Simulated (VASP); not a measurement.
Set up this calculation in VASP 6.6.1, as the native input.

```yaml
Task: single point
Functional: LDA
Potentials_or_basis: VASP PAW LDA potentials, release 64 (Hf_pv, B)
Cutoff: 500 eV
k_mesh: 15 × 15 × 12
Occupations: gaussian, width 0.1 eV
Spin: no spin polarisation
Dipole_correction: no
Further_INCAR_settings: ALGO = Normal; EDIFF = 1e-06; NBANDS = 15
```

The structure of HfB2 lies in POSCAR:

```
HfB2
1.0
    3.1586775181      0.0000000000      0.0000000000
   -1.5793387591      2.7354949730      0.0000000000
    0.0000000000      0.0000000000      3.5010034405
Hf B
1 2
Direct
    0.0000000000      0.0000000000      0.0000000000
    0.3333333333      0.6666666667      0.5000000000
    0.6666666667      0.3333333333      0.5000000000
```

The input as run:

INCAR

```
ALGO = Normal
EDIFF = 1E-6
ENCUT = 500
GGA_COMPAT = F
ISIF = 2
ISMEAR = 0
LASPH = T
LCHARG = F
LREAL = F
LWAVE = F
NBANDS = 15
NELM = 120
PREC = Accurate
SIGMA = 0.1
```

KPOINTS

```
k-points
0
Gamma
  15 15 12
```

Potentials or basis: VASP PAW LDA potentials, release 64 (Hf_pv, B).

Launch:

```sh
$ cat potpaw_LDA.64/Hf_pv/POTCAR potpaw_LDA.64/B/POTCAR > POTCAR
$ mpirun -np 1 vasp_std > vasp.out
```

It gave:

```
Pressure               : -13.9 GPa
Band gap on the k mesh : zero (bands 8 and 9 overlap by 1.00 eV)
```

Caveat: the cell stands under tension; spin-orbit coupling is left out, which moves the levels of the heavy elements.

It took 49 s on 1 thread of Intel Xeon 8259CL, on a shared host, peak memory 0.2 GiB.
